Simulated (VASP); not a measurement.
Here is a VASP 6.6.1 calculation.

File INCAR:

```
SYSTEM = H14CO8
PREC     = Accurate       ! precision mode
ENCUT    = 520            ! plane-wave cutoff, eV
EDIFF    = 1E-6           ! SCF threshold, eV
ISMEAR   = -1             ! smearing method
SIGMA    = 0.02           ! smearing width, eV
LREAL    = .FALSE.        ! projectors in reciprocal space
LASPH    = .TRUE.         ! aspherical terms in the spheres
NELM     = 120            ! most SCF steps
ALGO     = Normal         ! electronic algorithm
ISIF     = 2              ! what is computed and relaxed
LWAVE    = .FALSE.        ! write WAVECAR
LCHARG   = .FALSE.        ! write CHGCAR
GGA      = PE             ! functional
NBANDS   = 50             ! bands
GGA_COMPAT= .FALSE.
```

File KPOINTS:

```
regular mesh
0
G
  1 1 1
  0 0 0
```

Contents of POSCAR:

```
H14CO8
1.0
    6.4416880000      0.0000000000      0.0000000000
    0.0000000000      6.4416880000      0.0000000000
    0.0000000000      0.0000000000      6.4416880000
O H C
8 14 1
Direct
    0.8205768426      0.7816119005      0.8249701010
    0.6993663773      0.3091891442      0.9411197810
    0.1790524471      0.4322624753      0.6921167247
    0.3941047750      0.5934158873      0.0209572398
    0.8248148622     -0.0081034660      0.1534380429
    0.1557200535      0.7287065130      0.3737063950
    0.3439471145      0.0543956801      0.3327388722
    0.5316774113      0.0443051573      0.6264817545
    0.7162408363      0.8304966028      0.7251670680
    0.8280127817      0.6296175785      0.8173944469
    0.6187198138      0.2310574495      0.8422637048
    0.7722665239      0.2109074516      1.0336731614
    0.2327185048      0.5224251780      0.8088563122
    0.0849156308      0.3405939561      0.7601268487
    0.4372922128      0.7302744250     -0.0215471473
    0.5209659332      0.5066994862      0.0098266169
    0.8550243352     -0.0970553060      0.0242327787
    0.9162815709     -0.0776815021      0.2526201207
    0.2136551786      0.6636304025      0.2449202756
    0.1597873104      0.6164067555      0.4775766849
    0.2883250477     -0.0833321949      0.3690492306
    0.5551339959      0.2783587159      0.3913570480
    0.4792066924      0.1269387775      0.4655301530
```

Potentials or basis: VASP PAW PBE potentials, release 64 (O, H, C).

Run with:

```console
$ cat potpaw_PBE.64/O/POTCAR potpaw_PBE.64/H/POTCAR potpaw_PBE.64/C/POTCAR > POTCAR
$ mpirun -np 1 vasp_gam > vasp.out
```

What does it give for the pressure?

1.0 GPa.

Predict the largest force.

3.220 eV/Å.

Stress tensor (GPa, compression positive):
```
0.58 1.02 0.98
1.02 1.20 0.05
0.98 0.05 1.21
```

Caveat: the k points lie up to 0.98 Å⁻¹ apart, too coarse for converged energies, forces and pressures; the atoms stand as in a frame of molecular dynamics.

The PBE single point behind this (23 atoms in its input) took 19 s (wall time) on one MPI rank of Intel Xeon 8481C. The host was shared, so the time is rough.
